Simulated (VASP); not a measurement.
# Cs2NdSe (P4/mmm) in VASP: further runs, part 2 of 2

VASP 6.6.1. The steps go on from the part before.

**5. Single point, PBE**

This run uses another cell than the first one, of 43.40 Å³/atom.

Contents of INCAR:

```
SYSTEM = Cs2NdSe
ALGO = Normal ; EDIFF = 1E-6
ENCUT = 500 ; GGA = PE
GGA_COMPAT = .FALSE. ; ISIF = 2
ISMEAR = 0 ; LASPH = .TRUE.
LCHARG = .FALSE. ; LMAXMIX = 6
LREAL = .FALSE. ; LWAVE = .FALSE.
NBANDS = 26 ; NELM = 200
PREC = Accurate ; SIGMA = 0.1
```

Contents of KPOINTS:

```
k-points
0
G
  10 10 8
  0 0 0
```

Contents of POSCAR:

```
Cs2NdSe
1.0
    5.0958962727      0.0000000000      0.0000000000
    0.0000000000      5.0958962727      0.0000000000
    0.0000000000      0.0000000000      6.6847718794
Cs Nd Se
2 1 1
Direct
    0.0000000000      0.0000000000      0.2578603649
    0.0000000000      0.0000000000      0.7421396351
    0.5000000000      0.5000000000      0.0000000000
    0.5000000000      0.5000000000      0.5000000000
```

Launch:

```bash
> cat potpaw_PBE.64/Cs_sv/POTCAR potpaw_PBE.64/Nd_3/POTCAR potpaw_PBE.64/Se/POTCAR > POTCAR
> mpirun -np 1 vasp_std > vasp.out
```

Wall time 5.7 min (1 thread of Intel Xeon Platinum 8259CL at 2.50GHz (Skylake/Cascade Lake), shared host); peak memory 0.6 GiB.

The run converged. Its results:

```yaml
Free_energy: -10.4701 eV
Pressure: 0.1 GPa
Largest_force: 0.003 eV/Å
Band_gap_on_the_k_mesh: zero (an odd number of electrons rules out a gap without spin polarisation)
```

Forces on the atoms (eV/Å):
```
Cs   0.000  0.000 -0.003
Cs   0.000  0.000  0.003
Nd   0.000  0.000  0.000
Se   0.000  0.000  0.000
```

Stress tensor (GPa, compression positive):
```
0.04 0.00 0.00
0.00 0.04 0.00
0.00 0.00 0.22
```

Levels at points of the mesh, in eV from the Fermi level:
| k point | band 14 | band 15 | band 16 | band 17 | band 18 | band 19 | band 20 | band 21 | band 22 | band 23 |
| --- | --- | --- | --- | --- | --- | --- | --- | --- | --- | --- |
| (0.00, 0.00, 0.00) | -2.78 | -1.96 | -1.96 | -1.76 | -1.07 | 0.38 | 0.82 | 0.88 | 0.88 | 2.04 |
| (0.50, 0.00, 0.00) | -2.78 | -2.46 | -2.17 | -1.12 | -0.22 | 0.11 | 0.36 | 0.95 | 1.19 | 1.26 |
| (0.50, 0.50, 0.00) | -2.64 | -2.40 | -2.40 | -0.02 | 0.29 | 0.55 | 0.55 | 0.68 | 0.68 | 1.30 |
| (0.00, 0.00, 0.50) | -3.75 | -2.05 | -2.05 | -1.13 | -0.95 | 0.44 | 1.18 | 1.27 | 1.27 | 1.58 |
| (0.50, 0.00, 0.50) | -3.34 | -2.89 | -2.35 | -0.86 | 0.34 | 0.41 | 0.89 | 1.23 | 1.37 | 2.68 |
| (0.50, 0.50, 0.50) | -3.55 | -2.42 | -2.42 | 0.28 | 0.73 | 0.87 | 0.87 | 1.17 | 1.17 | 1.55 |

Caveat: spin-orbit coupling is left out, which moves the levels of the heavy elements; the 4f electrons are frozen in the core, so they carry no moment and show no levels; the run has no spin polarisation.

**6. Single point, LDA**

This run uses another cell than the first one, of 43.40 Å³/atom.

Contents of INCAR:

```
ALGO = Normal ; EDIFF = 1E-6
ENCUT = 500 ; GGA = CA
GGA_COMPAT = F ; ISIF = 2
ISMEAR = 0 ; LASPH = T
LCHARG = F ; LMAXMIX = 6
LREAL = F ; LWAVE = F
NBANDS = 26 ; NELM = 200
PREC = Accurate ; SIGMA = 0.1
```

Contents of KPOINTS:

```
k-points
0
Gamma
  10 10 8
```

POSCAR is that of step 5.

Potentials or basis: VASP PAW PBE potentials, release 64 (Cs_sv, Nd_3, Se), 4f in core.

Launch:

```bash
> cat potpaw_PBE.64/Cs_sv/POTCAR potpaw_PBE.64/Nd_3/POTCAR potpaw_PBE.64/Se/POTCAR > POTCAR
> mpirun -np 1 vasp_std > vasp.out
```

OUTCAR:

```text
EDIFF = 1E-6
   ENCUT = 500
   GGA = CA
   ISIF = 2
   ISMEAR = 0
   LASPH = T
   LREAL = F
   NELM = 200
   PREC = Accurate

 ion  position               nearest neighbor table
   1  0.000  0.000  0.258-
   2  0.000  0.000  0.742-
   3  0.500  0.500  0.000-
   4  0.500  0.500  0.500-

  LATTYP: Found a simple tetragonal cell.
 ALAT       =     5.0958962727
 C/A-ratio  =     1.3117951233

  Lattice vectors:

 A1 = (   5.0958962727,   0.0000000000,   0.0000000000)
 A2 = (   0.0000000000,   5.0958962727,   0.0000000000)
 A3 = (   0.0000000000,   0.0000000000,   6.6847718794)

Analysis of symmetry for initial positions (statically):
=====================================================================
 Subroutine PRICEL returns:
 Original cell was already a primitive cell.

 Routine SETGRP: Setting up the symmetry group for a
 simple tetragonal supercell.

 Subroutine GETGRP returns: Found 16 space group operations
 (whereof 16 operations were pure point group operations)
 out of a pool of 16 trial point group operations.

The static configuration has the point symmetry D_4h.

Analysis of symmetry for dynamics (positions and initial velocities):
=====================================================================
 Subroutine PRICEL returns:
 Original cell was already a primitive cell.

 Routine SETGRP: Setting up the symmetry group for a
 simple tetragonal supercell.

 Subroutine GETGRP returns: Found 16 space group operations
 (whereof 16 operations were pure point group operations)
 out of a pool of 16 trial point group operations.

The dynamic configuration has the point symmetry D_4h.

 Subroutine INISYM returns: Found 16 space group operations
 (whereof 16 operations are pure point group operations),
 and found     1 'primitive' translations

----------------------------------------------------------------------------------------

                                     Primitive cell

  volume of cell :     173.5912

  direct lattice vectors                    reciprocal lattice vectors
     5.095896273  0.000000000  0.000000000     0.196236333  0.000000000  0.000000000
     0.000000000  5.095896273  0.000000000     0.000000000  0.196236333  0.000000000
     0.000000000  0.000000000  6.684771879     0.000000000  0.000000000  0.149593736

  length of vectors
     5.095896273  5.095896273  6.684771879     0.196236333  0.196236333  0.149593736

  position of ions in fractional coordinates (direct lattice)
     0.000000000  0.000000000  0.257860365
     0.000000000  0.000000000  0.742139635
     0.500000000  0.500000000  0.000000000
     0.500000000  0.500000000  0.500000000

  ion indices of the primitive-cell ions
   primitive index   ion index
                 1           1
                 2           2
                 3           3
                 4           4

----------------------------------------------------------------------------------------

 KPOINTS: k-points

Automatic generation of k-mesh.
 Grid dimensions read from file:
 generate k-points for:   10   10    8

 Generating k-lattice:

  Cartesian coordinates                     Fractional coordinates (reciprocal lattice)
     0.019623633  0.000000000  0.000000000     0.100000000  0.000000000  0.000000000
     0.000000000  0.019623633  0.000000000     0.000000000  0.100000000  0.000000000
     0.000000000  0.000000000  0.018699217     0.000000000  0.000000000  0.125000000

  Length of vectors
     0.019623633  0.019623633  0.018699217

  Shift w.r.t. Gamma in fractional coordinates (k-lattice)
     0.000000000  0.000000000  0.000000000

 Subroutine IBZKPT returns following result:
 ===========================================

 Found    105 irreducible k-points:

 Following reciprocal coordinates:
            Coordinates               Weight
  0.000000  0.000000  0.000000      1.000000
  0.100000  0.000000  0.000000      4.000000
  0.200000  0.000000  0.000000      4.000000
  0.300000  0.000000  0.000000      4.000000
  0.400000  0.000000  0.000000      4.000000
  0.500000  0.000000  0.000000      2.000000
[... 16 lines left out ...]
  0.100000  0.000000  0.125000      8.000000
  0.200000  0.000000  0.125000      8.000000
 [... further k-points ...]
   k-points           NKPTS =    105   k-points in BZ     NKDIM =    105   number of bands    NBANDS=     26
   number of dos      NEDOS =    301   number of ions     NIONS =      4
   total plane-waves  NPLWV =  80000
   dimension x,y,z NGX =    40 NGY =   40 NGZ =   50
   dimension x,y,z NGXF=    80 NGYF=   80 NGZF=  100
   ions per type =               2   1   1
   NGX,Y,Z   is equivalent  to a cutoff of  13.05, 13.05, 12.43 a.u.
   NGXF,Y,Z  is equivalent  to a cutoff of  26.10, 26.10, 24.87 a.u.
 SYSTEM =  unknown system
   PREC   = accura    normal or accurate (medium, high low for compatibility)
   ISTART =      0    job   : 0-new  1-cont  2-samecut
   ICHARG =      2    charge: 1-file 2-atom 10-const
   ISPIN  =      1    spin polarized calculation?
   LNONCOLLINEAR =      F non collinear calculations
   LSORBIT =      F    spin-orbit coupling
   LASPH  =      T    aspherical Exc in radial PAW
   ENCUT  =  500.0 eV  36.75 Ry    6.06 a.u.   9.29  9.29 12.19*2*pi/ulx,y,z
   NELM   =    200;   NELMIN=  2; NELMDL= -5     # of ELM steps
   EDIFF  = 0.1E-05   stopping-criterion for ELM
   LREAL  =      F    real-space projection
   EDIFFG = 0.1E-04   stopping-criterion for IOM
   NSW    =      0    number of steps for IOM
   IBRION =     -1    ionic relax: 0-MD 1-quasi-New 2-CG
   NFREE  =      0    steps in history (QN), initial steepest desc. (CG)
   ISIF   =      2    stress and relaxation
   ISYM   =      2    0-nonsym 1-usesym 2-fastsym
   POTIM  = 0.5000    time-step for ionic-motion
   TEBEG  =    0.0;   TEEND  =   0.0 temperature during run
   PSTRESS=    0.0 pullay stress
   NELECT =      35.0000    total number of electrons
   NUPDOWN=      -1.0000    fix difference up-down
   EMIN   =  10.00;   EMAX   =-10.00  energy-range for DOS
   EFERMI =   0.00;   METHOD = LEGACY
   ISMEAR =     0;   SIGMA  =   0.10  broadening in eV -4-tet -1-fermi 0-gaus
   EFERMI_NEDOS =   21; number of points for ismear=-14 and -15
   IALGO  =     38    algorithm
   IMIX   =      4    mixing-type and parameters
     AMIX     =   0.40;   BMIX     =  1.00
     AMIX_MAG =   1.60;   BMIX_MAG =  1.00
  volume/ion in A,a.u.               =      43.40       292.86
  Fermi-wavevector in a.u.,A,eV,Ry     =   0.959964  1.814069 12.538188  0.921531
  Thomas-Fermi vector in A             =   2.089206
   LORBIT       =      0    0 simple, 1 ext, 2 COOP (PROOUT), +10 PAW based schemes
   GGA     = CA    functional components
   LHFCALC =     F    Hartree Fock is set to
   AEXX    =    0.0000 exact exchange contribution
   IVDW    =     0    specifies the selected vdW correction
   LEPSILON=     F    determine dielectric tensor
   LRPA    =     F    only Hartree local field effects (RPA)
 non-spin polarized calculation
 Gauss-broadening in eV      SIGMA  =   0.10
  energy-cutoff  :      500.00
  volume of cell :      173.59
 maximum number of plane-waves:      4448
 NGX is ok and might be reduce to    40
   NGX = 19   NGY = 19   NGZ = 25

 number of electron      35.0000002 magnetization

 Free energy of the ion-electron system (eV)
  ---------------------------------------------------
  ext. energy  EPLUGINS =         0.00000000
  ---------------------------------------------------
  free energy    TOTEN  =       -12.38065567 eV

  energy without entropy =      -12.36324357  energy(sigma->0) =      -12.37194962

 E-fermi :   2.5181     XC(G=0):  -8.5577

 val. band max:        2.5155170095   @ k =   0.5000   0.5000   0.1250
 cond. band min:       2.5214887034   @ k =   0.5000   0.0000   0.2500
 fundamental gap:      0.0059716939
 Fermi energy:         2.5180730094

 k-point     1 :       0.0000    0.0000    0.0000
  band No.  band energies     occupation
      1     -36.8598      2.00000
      2     -20.8308      2.00000
      3     -20.2773      2.00000
      4     -17.9849      2.00000
      5     -17.9600      2.00000
      6     -17.9600      2.00000
[... 18 lines left out ...]
     25       5.0417      0.00000
     26       5.3331      0.00000
[... 644 lines left out ...]
      4     -17.9873      2.00000
      5     -17.9629      2.00000
      6     -17.9591      2.00000
[... 18 lines left out ...]
     25       5.2129      0.00000
     26       5.3682      0.00000

 [... further k-points ...]
[... 5 lines left out ...]
  --------------------------------------------------------------------------------------
  -------------------------------------------------------------------------------------
  Total       -2.0953520     -2.0953520     -3.0815021      0.0000000      0.0000000     -0.0000000
  in kB      -19.3392584    -19.3392584    -28.4410289      0.0000000      0.0000000     -0.0000000
  external PRESSURE =     -22.3731819 kB  Pullay stress =       0.0000000 kB

 VOLUME and BASIS-vectors are now :
 -----------------------------------------------------------------------------
  energy-cutoff  :      500.00
  volume of cell :      173.59
      direct lattice vectors                 reciprocal lattice vectors
     5.095896273  0.000000000  0.000000000     0.196236333  0.000000000  0.000000000
     0.000000000  5.095896273  0.000000000     0.000000000  0.196236333  0.000000000
     0.000000000  0.000000000  6.684771879     0.000000000  0.000000000  0.149593736

 POSITION                                       TOTAL-FORCE (eV/Angst)
 -----------------------------------------------------------------------------------
      0.00000      0.00000      1.72374        -0.000000     -0.000000      0.029915
      0.00000      0.00000      4.96103         0.000000     -0.000000     -0.029915
      2.54795      2.54795      0.00000         0.000000      0.000000      0.000000
      2.54795      2.54795      3.34239         0.000000      0.000000      0.000000
 -----------------------------------------------------------------------------------
    total drift:                                0.000000     -0.000000     -0.000000

  FREE ENERGIE OF THE ION-ELECTRON SYSTEM (eV)
  ---------------------------------------------------
  free  energy   TOTEN  =       -12.3806556673 eV

  energy  without entropy=      -12.3632435692  energy(sigma->0) =      -12.37194962
```

stdout:

```text
POSCAR found type information on POSCAR CsNdSe
 POSCAR found :  3 types and       4 ions
 scaLAPACK will be used
 -----------------------------------------------------------------------------
|                                                                             |
|                                                                             |
|     You enforced a specific xc type in the INCAR file but a different       |
|     I HOPE YOU KNOW WHAT YOU ARE DOING!                                     |
|                                                                             |
 -----------------------------------------------------------------------------

 LDA part: xc-table for (Slater(with rela. corr.)+CA(PZ))
 , standard interpolation
 POSCAR, INCAR and KPOINTS ok, starting setup
 FFT: planning ... GRIDC
 FFT: planning ... GRID_SOFT
 FFT: planning ... GRID
 WAVECAR not read
 entering main loop
```

Run time: 5.3 min. Hardware: 1 thread of Intel Xeon Platinum 8259CL at 2.50GHz (Skylake/Cascade Lake), shared host; peak memory 0.56 GiB.

Results:

| Item | Value |
| --- | --- |
| Free energy | -12.3807 eV |
| Pressure | -2.2 GPa |
| Largest force | 0.030 eV/Å |
| Band gap on the k mesh | zero (an odd number of electrons rules out a gap without spin polarisation) |

Forces on the atoms (eV/Å):
```
Cs   0.000  0.000  0.030
Cs   0.000  0.000 -0.030
Nd   0.000  0.000  0.000
Se   0.000  0.000  0.000
```

Levels at points of the mesh, in eV from the Fermi level:
```
           k point  band 15  band 16  band 17  band 18  band 19  band 20  band 21  band 22
(0.00, 0.00, 0.00)    -1.91    -1.91    -1.75    -1.00     0.34     0.80     0.85     0.85
(0.50, 0.00, 0.00)    -2.39    -2.12    -1.07    -0.25     0.08     0.32     1.01     1.21
(0.50, 0.50, 0.00)    -2.35    -2.35    -0.07     0.23     0.53     0.53     0.74     0.74
(0.00, 0.00, 0.50)    -1.99    -1.99    -1.06    -0.86     0.40     1.10     1.24     1.24
(0.50, 0.00, 0.50)    -2.87    -2.31    -0.78     0.38     0.39     0.88     1.22     1.43
(0.50, 0.50, 0.50)    -2.37    -2.37     0.26     0.73     0.84     0.84     1.26     1.26
```

Caveat: the PAW data sets were made with another functional, which shifts forces and pressure a little; spin-orbit coupling is left out, which moves the levels of the heavy elements; the 4f electrons are frozen in the core, so they carry no moment and show no levels; the run has no spin polarisation. With open d or f shells a metallic result of LDA can be an artefact of self-interaction; +U or a hybrid may open a gap.

**7. Summary**

```tsv
task	level	cell	k mesh	gap on the mesh (eV)	pressure (GPa)	largest force (eV/Å)
single point	PBE	a = 5.121, b = 5.121, c = 6.699 Å, 4 atoms, atomic positions A	4 × 4 × 4	none	-0.1	0.01
single point	PBE	a = 5.105, b = 5.105, c = 6.922 Å, 4 atoms, atomic positions B	4 × 4 × 4	none	-0.3	1.82
relaxation of cell and atoms	PBE	relaxed from a = 5.105, b = 5.105, c = 6.922 Å, 4 atoms, atomic positions B	4 × 4 × 4	none	-0.1	0.01
single point	PBE	a = 5.096, b = 5.096, c = 6.685 Å, 4 atoms, atomic positions A	10 × 10 × 8	none	0.1	-
single point	LDA	a = 5.096, b = 5.096, c = 6.685 Å, 4 atoms, atomic positions A	10 × 10 × 8	none	-2.2	0.03
```

Alike in all rows: potentials or basis VASP PAW PBE potentials, release 64 (Cs_sv, Nd_3, Se), 4f in core; no spin polarisation; cutoff (eV) 500; smearing gaussian 0.1 eV.

Caveats: spin-orbit coupling is left out, which moves the levels of the heavy elements; the 4f electrons are frozen in the core, so they carry no moment and show no levels; the run has no spin polarisation; forces of over 1 eV/Å act on the atoms, so gaps and moduli don't describe the material at rest (at least some runs); the PAW data sets were made with another functional, which shifts forces and pressure a little (at least some runs).

Total energies depend on the potentials used, so only differences within one code and one set of settings carry meaning.
